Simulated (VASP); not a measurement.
Set up this calculation in VASP 6.6.1, as the native input.

```
Task                   : single point
Functional             : PBE
Potentials or basis    : VASP PAW PBE potentials, release 64 (Ho_3, Si, I), 4f in core
Cutoff                 : 500 eV
k mesh                 : 6 × 6 × 6
Occupations            : gaussian, width 0.1 eV
Spin                   : no spin polarisation
Dipole correction      : no
Further INCAR settings : ALGO = Normal; EDIFF = 1e-06; NBANDS = 30
```

The structure of HoSiI4 lies in POSCAR:

```
HoSiI4
1.0
    4.6728881517      2.6978932323      3.3559353212
   -4.6728881517      2.6978932323      3.3559353212
    0.0000000000     -5.3957864645      3.3559353212
Ho Si I
1 1 4
Direct
    0.3314352482      0.3314352482      0.3314352482
    0.0589454764      0.0589454764      0.0589454764
    0.3411831204      0.8005704242      0.3411831204
    0.3411831204      0.3411831204      0.8005704242
    0.8005704242      0.3411831204      0.3411831204
    0.8171858205      0.8171858205      0.8171858205
```

The cell was generated, and may not be a known phase.

The input as run:

INCAR

```
ALGO     = Normal         # electronic algorithm
EDIFF    = 1E-6           # SCF threshold, eV
ENCUT    = 500            # plane-wave cutoff, eV
GGA      = PE             # functional
GGA_COMPAT= F            
ISIF     = 2              # what is computed and relaxed
ISMEAR   = 0              # smearing method
LASPH    = T              # aspherical terms in the spheres
LCHARG   = F              # write CHGCAR
LMAXMIX  = 6              # l up to which the mixer works
LREAL    = F              # projectors in reciprocal space
LWAVE    = F              # write WAVECAR
NBANDS   = 30             # bands
NELM     = 200            # most SCF steps
PREC     = Accurate       # precision mode
SIGMA    = 0.1            # smearing width, eV
```

KPOINTS

```
k-points
0
Gamma
  6 6 6
```

Potentials or basis: VASP PAW PBE potentials, release 64 (Ho_3, Si, I), 4f in core.

Command:

```console
$ cat potpaw_PBE.64/Ho_3/POTCAR potpaw_PBE.64/Si/POTCAR potpaw_PBE.64/I/POTCAR > POTCAR
$ mpirun -np 1 vasp_std > vasp.out
```

It gave:

The pressure is 0.0 GPa, the largest force is 0.031 eV/Å and the band gap on the k mesh is zero (an odd number of electrons rules out a gap without spin polarisation).

Caveat: spin-orbit coupling is left out, which moves the levels of the heavy elements; the 4f electrons are frozen in the core, so they carry no moment and show no levels; an odd number of electrons without spin polarisation forces a metal; a magnetic or distorted state may lie lower; the run has no spin polarisation.

Run time: 3 min on 1 thread of Intel(R) Xeon(R) Platinum 8259CL CPU @ 2.50GHz (Skylake/Cascade Lake) (shared host), peak memory 0.45 GiB.
